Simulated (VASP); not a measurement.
Set up this calculation in VASP 6.6.1, as the native input.

- Task: relaxation of cell and atoms
- Functional: LDA
- Potentials or basis: VASP PAW LDA potentials, release 64 (Li_sv, Nb_sv, O)
- Cutoff: 600 eV
- k mesh: 6 × 6 × 6
- Occupations: gaussian, width 0.02 eV
- Spin: no spin polarisation
- Dipole correction: no
- Further INCAR settings: ALGO = Normal; EDIFF = 1e-06; IBRION = 2; EDIFFG = -0.005; NSW = 100; ISIF = 3

The structure of LiNbO3 lies in POSCAR:

```
LiNbO3
1.0
    2.5747575359      1.4865369564      4.6406330563
   -2.5747575359      1.4865369564      4.6406330563
    0.0000000000     -2.9730739129      4.6406330563
Li Nb O
2 2 6
Direct
    0.3564976665      0.3564976665      0.3564976665
    0.6435023335      0.6435023335      0.6435023335
    0.1442743548      0.1442743548      0.1442743548
    0.8557256452      0.8557256452      0.8557256452
    0.5598573988      0.9567881957      0.2188714441
    0.2188714441      0.5598573988      0.9567881957
    0.9567881957      0.2188714441      0.5598573988
    0.4401426012      0.0432118043      0.7811285559
    0.7811285559      0.4401426012      0.0432118043
    0.0432118043      0.7811285559      0.4401426012
```

These files were run (other wordings do the same):

INCAR

```
  PREC = Accurate
  ENCUT = 600
  EDIFF = 1E-6
  ISMEAR = 0
  SIGMA = 0.02
  LREAL = False
  LASPH = True
  NELM = 80
  ALGO = Normal
  ISIF = 3
  LWAVE = False
  LCHARG = False
  IBRION = 2
  NSW = 100
  EDIFFG = -0.005
  LUSENCCL = False
```

KPOINTS

```
regular mesh
0
Gamma
  6 6 6
```

Potentials or basis: VASP PAW LDA potentials, release 64 (Li_sv, Nb_sv, O).

Run with:

```console
$ cat potpaw_LDA.64/Li_sv/POTCAR potpaw_LDA.64/Nb_sv/POTCAR potpaw_LDA.64/O/POTCAR > POTCAR
$ mpirun -np 1 vasp_std > vasp.out
```

Results of the run:

```yaml
Relaxed_volume: 10.55 Å³/atom
Relaxed_cell: a = 5.481 Å, b = 5.481 Å, c = 5.481 Å, α = 55.96°, β = 55.96°, γ = 55.96°
Space_group_after_relaxing_to_0.1_Å: R-3 (No. 148)
Energy_gained_by_relaxing: 0.4 meV/atom
Ionic_steps: 17
Pressure_after_relaxing: 0.0 GPa
Largest_force_after_relaxing: 0.005 eV/Å
Band_gap_on_the_k_mesh: 3.93 eV (least direct gap 3.94 eV)
```

Caveat: the cutoff is under 1.25 times the usual one of these potentials, so pressure, stress and relaxed cells hold a basis-set (Pulay) error.

It took 20 min on 1 × NVIDIA H100 80GB with 1 thread of AMD EPYC 7R13 Processor (Zen 3) (shared host), peak memory 1.4 GiB.
